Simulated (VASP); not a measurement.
Wanted: the native input for a VASP 6.6.1 run.

* Task: single point
* Functional: r2SCAN
* Potentials or basis: VASP PAW PBE potentials, release 64 (Ge_d)
* Cutoff: 550 eV
* k mesh: 8 × 8 × 6, shifted
* Occupations: gaussian, width 0.01 eV
* Spin: no spin polarisation
* Dipole correction: no
* Further INCAR settings: ALGO = Normal; EDIFF = 1e-06; NBANDS = 36

The system is Ge.

```
Ge
1.0
     2.80950    2.80950    0.00000
    -2.80950    2.80950    0.00000
     0.00000    0.00000    5.88428
Ge
4
Cartesian
  0.0000 0.0000 0.0000
  -1.4048 1.4048 4.4132
  1.4048 1.4048 1.4711
  0.0000 2.8095 2.9421
```

These files were run (other wordings do the same):

POSCAR

```
Ge
1.0
    2.8095048769      2.8095048769      0.0000000000
   -2.8095048769      2.8095048769      0.0000000000
    0.0000000000      0.0000000000      5.8842762240
Ge
4
Direct
    0.0000000000      0.0000000000      0.0000000000
    0.0000000000      0.5000000000      0.7500000000
    0.5000000000      0.0000000000      0.2500000000
    0.5000000000      0.5000000000      0.5000000000
```

INCAR.step1

```
SYSTEM = Ge
  ALGO = Normal
  EDIFF = 1E-5
  ENCUT = 550
  GGA = PE
  GGA_COMPAT = .False.
  ISMEAR = 0
  LASPH = .True.
  LCHARG = .False.
  LREAL = .False.
  LWAVE = .True.
  NBANDS = 36
  NELM = 120
  PREC = Accurate
  SIGMA = 0.01
```

INCAR.step2

```
SYSTEM = Ge
  ALGO = Normal
  EDIFF = 1E-6
  ENCUT = 550
  GGA_COMPAT = .False.
  ISIF = 2
  ISMEAR = 0
  ISTART = 1
  LASPH = .True.
  LCHARG = .False.
  LMIXTAU = .True.
  LREAL = .False.
  LWAVE = .False.
  METAGGA = R2SCAN
  NBANDS = 36
  NELM = 120
  PREC = Accurate
  SIGMA = 0.01
```

KPOINTS

```
Automatic mesh
0
Gamma
  8 8 6
  0.5 0.5 0.5
```

Potentials or basis: VASP PAW PBE potentials, release 64 (Ge_d).

Command:

```console
$ cat potpaw_PBE.64/Ge_d/POTCAR > POTCAR
$ cp INCAR.step1 INCAR
$ mpirun -np 1 vasp_std > vasp.out
$ cp INCAR.step2 INCAR
$ mpirun -np 1 vasp_std > vasp.out
```

Results of the run:

The pressure is -1.0 GPa and the band gap on the k mesh is 0.98 eV.

Caveat: the PAW data sets were made with another functional, which shifts forces and pressure a little; a shifted mesh leaves out Γ, where band edges can lie.

Wall time 8.7 min on 1 thread of Oxide Virtual Turin-like Processor (shared host), peak memory 0.21 GiB.
